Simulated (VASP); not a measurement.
# Au (Fm-3m) in VASP: single point with PBE

Aim: the single point of Au with PBE.

Program: VASP 6.6.1. These are calculated values, not measurements. Logs are shortened: lines on timing, memory, paths and dates and some standing lists are left out, and cuts for length are marked.

## (1) The cell of the first run

It takes space group Fm-3m (No. 225, cubic). The conventional cell has a = 4.158 Å, b = 4.158 Å, c = 4.158 Å, α = 90.00°, β = 90.00°, γ = 90.00°. Au (site symmetry m-3m) has 12 Au at 2.94 Å within 3.9 Å.

## (2) Single point, PBE

The input, INCAR:

```
SYSTEM = Au
PREC = Accurate
ENCUT = 500
EDIFF = 1E-6
ISMEAR = 1
SIGMA = 0.1
LREAL = .FALSE.
LASPH = .TRUE.
NELM = 120
ALGO = Normal
ISIF = 2
LWAVE = .FALSE.
LCHARG = .FALSE.
GGA = PE
NBANDS = 12
GGA_COMPAT = .FALSE.
```

The input, KPOINTS:

```
regular mesh
0
G
  16 16 16
  0 0 0
```

The input, POSCAR:

```
Au
1.0
    0.0000000000      2.0791869707      2.0791869707
    2.0791869707      0.0000000000      2.0791869707
    2.0791869707      2.0791869707      0.0000000000
Au
1
Direct
    0.0000000000      0.0000000000      0.0000000000
```

Potentials or basis: VASP PAW PBE potentials, release 64 (Au).

The run is started by

```console
$ cat potpaw_PBE.64/Au/POTCAR > POTCAR
$ mpirun -np 1 vasp_std > vasp.out
```

OUTCAR:

```text
SYSTEM = Au
   PREC = Accurate
   ENCUT = 500
   EDIFF = 1E-6
   ISMEAR = 1
   LREAL = .FALSE.
   LASPH = .TRUE.
   NELM = 120
   ISIF = 2
   GGA = PE

 ion  position               nearest neighbor table
   1  0.000  0.000  0.000-

  LATTYP: Found a face centered cubic cell.
 ALAT       =     4.1583739414

  Lattice vectors:

 A1 = (   0.0000000000,   2.0791869707,   2.0791869707)
 A2 = (   2.0791869707,   0.0000000000,   2.0791869707)
 A3 = (   2.0791869707,   2.0791869707,   0.0000000000)

Analysis of symmetry for initial positions (statically):
=====================================================================
 Subroutine PRICEL returns:
 Original cell was already a primitive cell.

 Routine SETGRP: Setting up the symmetry group for a
 face centered cubic supercell.

 Subroutine GETGRP returns: Found 48 space group operations
 (whereof 48 operations were pure point group operations)
 out of a pool of 48 trial point group operations.

The static configuration has the point symmetry O_h .

Analysis of symmetry for dynamics (positions and initial velocities):
=====================================================================
 Subroutine PRICEL returns:
 Original cell was already a primitive cell.

 Routine SETGRP: Setting up the symmetry group for a
 face centered cubic supercell.

 Subroutine GETGRP returns: Found 48 space group operations
 (whereof 48 operations were pure point group operations)
 out of a pool of 48 trial point group operations.

The dynamic configuration has the point symmetry O_h .

 Subroutine INISYM returns: Found 48 space group operations
 (whereof 48 operations are pure point group operations),
 and found     1 'primitive' translations

----------------------------------------------------------------------------------------

                                     Primitive cell

  volume of cell :      17.9767

  direct lattice vectors                    reciprocal lattice vectors
     0.000000000  2.079186971  2.079186971    -0.240478614  0.240478614  0.240478614
     2.079186971  0.000000000  2.079186971     0.240478614 -0.240478614  0.240478614
     2.079186971  2.079186971  0.000000000     0.240478614  0.240478614 -0.240478614

  length of vectors
     2.940414413  2.940414413  2.940414413     0.416521177  0.416521177  0.416521177

  position of ions in fractional coordinates (direct lattice)
     0.000000000  0.000000000  0.000000000

  ion indices of the primitive-cell ions
   primitive index   ion index
                 1           1

----------------------------------------------------------------------------------------

 KPOINTS: regular mesh

Automatic generation of k-mesh.
 Grid dimensions read from file:
 generate k-points for:   16   16   16

 Generating k-lattice:

  Cartesian coordinates                     Fractional coordinates (reciprocal lattice)
    -0.015029913  0.015029913  0.015029913     0.062500000  0.000000000  0.000000000
     0.015029913 -0.015029913  0.015029913     0.000000000  0.062500000  0.000000000
     0.015029913  0.015029913 -0.015029913     0.000000000  0.000000000  0.062500000

  Length of vectors
     0.026032574  0.026032574  0.026032574

  Shift w.r.t. Gamma in fractional coordinates (k-lattice)
     0.000000000  0.000000000  0.000000000

 Subroutine IBZKPT returns following result:
 ===========================================

 Found    145 irreducible k-points:

 Following reciprocal coordinates:
            Coordinates               Weight
  0.000000  0.000000  0.000000      1.000000
  0.062500  0.000000  0.000000      8.000000
  0.125000  0.000000  0.000000      8.000000
  0.187500  0.000000  0.000000      8.000000
  0.250000  0.000000  0.000000      8.000000
  0.312500  0.000000  0.000000      8.000000
[... 16 lines left out ...]
 -0.125000  0.062500  0.000000     24.000000
 -0.062500  0.062500  0.000000     12.000000
 [... further k-points ...]
   k-points           NKPTS =    145   k-points in BZ     NKDIM =    145   number of bands    NBANDS=     12
   number of dos      NEDOS =    301   number of ions     NIONS =      1
   total plane-waves  NPLWV =  13824
   dimension x,y,z NGX =    24 NGY =   24 NGZ =   24
   dimension x,y,z NGXF=    48 NGYF=   48 NGZF=   48
   ions per type =               1
   NGX,Y,Z   is equivalent  to a cutoff of  13.57, 13.57, 13.57 a.u.
   NGXF,Y,Z  is equivalent  to a cutoff of  27.14, 27.14, 27.14 a.u.
 SYSTEM =  Au
   PREC   = accura    normal or accurate (medium, high low for compatibility)
   ISTART =      0    job   : 0-new  1-cont  2-samecut
   ICHARG =      2    charge: 1-file 2-atom 10-const
   ISPIN  =      1    spin polarized calculation?
   LNONCOLLINEAR =      F non collinear calculations
   LSORBIT =      F    spin-orbit coupling
   LASPH  =      T    aspherical Exc in radial PAW
   ENCUT  =  500.0 eV  36.75 Ry    6.06 a.u.   5.36  5.36  5.36*2*pi/ulx,y,z
   NELM   =    120;   NELMIN=  2; NELMDL= -5     # of ELM steps
   EDIFF  = 0.1E-05   stopping-criterion for ELM
   LREAL  =      F    real-space projection
   EDIFFG = 0.1E-04   stopping-criterion for IOM
   NSW    =      0    number of steps for IOM
   IBRION =     -1    ionic relax: 0-MD 1-quasi-New 2-CG
   NFREE  =      0    steps in history (QN), initial steepest desc. (CG)
   ISIF   =      2    stress and relaxation
   ISYM   =      2    0-nonsym 1-usesym 2-fastsym
   POTIM  = 0.5000    time-step for ionic-motion
   TEBEG  =    0.0;   TEEND  =   0.0 temperature during run
   PSTRESS=    0.0 pullay stress
   NELECT =      11.0000    total number of electrons
   NUPDOWN=      -1.0000    fix difference up-down
   EMIN   =  10.00;   EMAX   =-10.00  energy-range for DOS
   EFERMI =   0.00;   METHOD = LEGACY
   ISMEAR =     1;   SIGMA  =   0.10  broadening in eV -4-tet -1-fermi 0-gaus
   EFERMI_NEDOS =   21; number of points for ismear=-14 and -15
   IALGO  =     38    algorithm
   IMIX   =      4    mixing-type and parameters
     AMIX     =   0.40;   BMIX     =  1.00
     AMIX_MAG =   1.60;   BMIX_MAG =  1.00
  volume/ion in A,a.u.               =      17.98       121.31
  Fermi-wavevector in a.u.,A,eV,Ry     =   1.389853  2.626441 26.282254  1.931691
  Thomas-Fermi vector in A             =   2.513844
   LORBIT       =      0    0 simple, 1 ext, 2 COOP (PROOUT), +10 PAW based schemes
   GGA     = PE    functional components
   LHFCALC =     F    Hartree Fock is set to
   AEXX    =    0.0000 exact exchange contribution
   IVDW    =     0    specifies the selected vdW correction
   LEPSILON=     F    determine dielectric tensor
   LRPA    =     F    only Hartree local field effects (RPA)
 non-spin polarized calculation
 Methfessel and Paxton  Order N= 1 SIGMA  =   0.10
  energy-cutoff  :      500.00
  volume of cell :       17.98
 maximum number of plane-waves:       469
 NGX is ok and might be reduce to    24

 number of electron      11.0000001 magnetization

 Free energy of the ion-electron system (eV)
  ---------------------------------------------------
  ext. energy  EPLUGINS =         0.00000000
  ---------------------------------------------------
  free energy    TOTEN  =        -3.22076528 eV

  energy without entropy =       -3.22071962  energy(sigma->0) =       -3.22075006

 E-fermi :   8.5550     XC(G=0): -12.3988

 val. band max:        8.5495691499   @ k =   0.5000   0.3125   0.1250
 cond. band min:       8.6206812027   @ k =   0.5000   0.1875   0.0625
 fundamental gap:      0.0711120528
 Fermi energy:         8.5550349988

 k-point     1 :       0.0000    0.0000    0.0000
  band No.  band energies     occupation
      1      -0.6951      2.00000
      2       4.1935      2.00000
      3       4.1935      2.00000
      4       4.1935      2.00000
      5       5.5715      2.00000
      6       5.5715      2.00000
      7      23.1903      0.00000
      8      26.8824      0.00000
      9      26.8824      0.00000
     10      26.8824      0.00000
     11      31.6196      0.00000
     12      35.6979      0.00000

 k-point     2 :       0.0625    0.0000    0.0000
  band No.  band energies     occupation
      1      -0.5651      2.00000
      2       4.1537      2.00000
      3       4.2367      2.00000
      4       4.2367      2.00000
      5       5.5527      2.00000
      6       5.5527      2.00000
      7      23.3296      0.00000
      8      26.0021      0.00000
      9      27.0230      0.00000
     10      27.0230      0.00000
     11      32.2611      0.00000
     12      34.3142      0.00000

 k-point     3 :       0.1250    0.0000    0.0000
  band No.  band energies     occupation
      1      -0.1882      2.00000
      2       4.0584      2.00000
      3       4.3444      2.00000
      4       4.3444      2.00000
      5       5.5205      2.00000
      6       5.5205      2.00000
      7      23.4771      0.00000
      8      24.3976      0.00000
      9      27.4048      0.00000
     10      27.4048      0.00000
     11      31.3947      0.00000
     12      33.5134      0.00000
[... 286 lines left out ...]
 k-point    23 :      -0.1250    0.0625    0.0000
  band No.  band energies     occupation
      1       0.0956      2.00000
      2       3.9615      2.00000
      3       4.4228      2.00000
      4       4.4428      2.00000
      5       5.3678      2.00000
      6       5.6575      2.00000
      7      23.2111      0.00000
      8      24.0636      0.00000
      9      26.5527      0.00000
     10      28.3761      0.00000
     11      30.1610      0.00000
     12      33.2729      0.00000

 k-point    24 :      -0.0625    0.0625    0.0000
  band No.  band energies     occupation
      1      -0.3521      2.00000
      2       4.0760      2.00000
      3       4.2965      2.00000
      4       4.3287      2.00000
      5       5.4599      2.00000
      6       5.5956      2.00000
      7      23.5292      0.00000
      8      25.1577      0.00000
      9      26.5926      0.00000
     10      27.5790      0.00000
     11      31.9405      0.00000
     12      33.9128      0.00000

 [... further k-points ...]

------------------------ aborting loop because EDIFF is reached ----------------------------------------

  FORCE on cell =-STRESS in cart. coord.  units (eV):
  Direction    XX          YY          ZZ          XY          YZ          ZX
  --------------------------------------------------------------------------------------
  -------------------------------------------------------------------------------------
  Total       -0.0312429     -0.0312429     -0.0312429      0.0000000     -0.0000000      0.0000000
  in kB       -2.7845304     -2.7845304     -2.7845304      0.0000000     -0.0000000      0.0000000
  external PRESSURE =      -2.7845304 kB  Pullay stress =       0.0000000 kB

 VOLUME and BASIS-vectors are now :
 -----------------------------------------------------------------------------
  energy-cutoff  :      500.00
  volume of cell :       17.98
      direct lattice vectors                 reciprocal lattice vectors
     0.000000000  2.079186971  2.079186971    -0.240478614  0.240478614  0.240478614
     2.079186971  0.000000000  2.079186971     0.240478614 -0.240478614  0.240478614
     2.079186971  2.079186971  0.000000000     0.240478614  0.240478614 -0.240478614

 POSITION                                       TOTAL-FORCE (eV/Angst)
 -----------------------------------------------------------------------------------
      0.00000      0.00000      0.00000         0.000000      0.000000      0.000000
 -----------------------------------------------------------------------------------
    total drift:                               -0.000000      0.000000     -0.000000

  FREE ENERGIE OF THE ION-ELECTRON SYSTEM (eV)
  ---------------------------------------------------
  free  energy   TOTEN  =        -3.2207652758 eV

  energy  without entropy=       -3.2207196190  energy(sigma->0) =       -3.22075006
```

Wall time 30 s (1 thread of Intel Xeon Platinum 8259CL at 2.50GHz (Skylake/Cascade Lake), shared host); peak memory 0.16 GiB.

Results:

```
Free energy            : -3.2208 eV
Pressure               : -0.3 GPa
Band gap on the k mesh : zero (an odd number of electrons rules out a gap without spin polarisation)
```

Caveat: spin-orbit coupling is left out, which moves the levels of the heavy elements.

The gap in the log of VASP goes by the Fermi energy; the results here count the filled bands.